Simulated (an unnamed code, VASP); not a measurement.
**ScTa3F in VASP and in the unnamed code**

Contents of INCAR:

```
PREC = Accurate ; ENCUT = 600
EDIFF = 1E-6 ; ISMEAR = 0
SIGMA = 0.1 ; LREAL = F
LASPH = T ; NELM = 100
ALGO = Normal ; ISIF = 3
LWAVE = F ; LCHARG = F
GGA = PE ; IBRION = 2
NSW = 100 ; EDIFFG = -0.01
```

Contents of KPOINTS:

```
Automatic mesh
0
Gamma
  12 12 6
```

Contents of POSCAR:

```
ScTa3F
1.0
    3.3285884065      0.0000000000      0.0000000000
    0.0000000000      3.3285884065      0.0000000000
    0.0000000000      0.0000000000      7.5999154802
Sc Ta F
1 3 1
Direct
    0.0000000000      0.0000000000      0.5000000000
    0.5000000000      0.5000000000      0.1979820917
    0.5000000000      0.5000000000      0.8020179083
    0.0000000000      0.0000000000      0.0000000000
    0.5000000000      0.5000000000      0.5000000000
```

Input for the unnamed code:

```yaml
crystal:
  lattice:
    - [3.3285884065, 0.0, 0.0]
    - [0.0, 3.3285884065, 0.0]
    - [0.0, 0.0, 7.5999154802]
  atoms:
    - { symbol: Sc, position: [0.0, 0.0, 0.5] }
    - { symbol: Ta, position: [0.5, 0.5, 0.1979820917] }
    - { symbol: Ta, position: [0.5, 0.5, 0.8020179083] }
    - { symbol: Ta, position: [0.0, 0.0, 0.0] }
    - { symbol: F, position: [0.5, 0.5, 0.5] }
basis:
  ecutwfc: 420
kpoints:
  mp_grid: { grid: [12, 12, 6] }
hamiltonian:
  xc: pbe
scf:
  occupations: { method: gaussian, width: 0.1 }
output:
  forces: true
  stress: true
  eigenvalues: true
  write_density: true
  write_potential: true
  elf: true
  volumetric_format: npy
relax:
  adjacent_minimum: "off"
  f_tol: 0.01
  max_steps: 80
  cell: { stress_tol: 0.05 }
```

Alike in both runs: task relaxation of cell and atoms; functional PBE; k mesh 12 × 12 × 6; occupations gaussian, width 0.1 eV; no spin polarisation.

|  | VASP | unnamed code |
| --- | --- | --- |
| version | VASP 6.6.1 | unnamed code |
| potentials or method | VASP PAW PBE potentials, release 64 (Sc_sv, Ta_pv, F) | scalar-relativistic, plane waves, PAW |
| plane-wave cutoff (eV) | 600 | 420 |
| valence electrons in the cell | 51 | 57 |

```tsv
	VASP	unnamed code	unnamed code less VASP
gap on the k mesh at the Fermi level, each at its own relaxed structure (eV)	none	none	-
relaxed volume (Å³/atom)	16.96	16.93	-0.026
relaxed length of the cell vector where the two differ most in proportion (Å)	3.348	3.346	-0.0020
```

A gap of «none» marks a metal or a gap that the smearing closes. VASP's potentials hold 51 valence electrons a cell and the unnamed code's 57, so a difference there can come from the potentials and not from the codes.

Spin-orbit coupling is off throughout.

Run times:

- unnamed code: 254 s of wall time on 1 thread of an Intel Xeon at 2.5 GHz (Skylake/Cascade Lake), started by `dft run input.yaml --threads 1 --pin off --max-ram 2560MiB --backend cpu --events-out ev --progress --plain --runs-dir out`.

Each time is that of a single run on a host shared with other jobs, which can slow it. The unnamed code's time covers its whole relaxation, of 6 steps. The unnamed code was a development build.
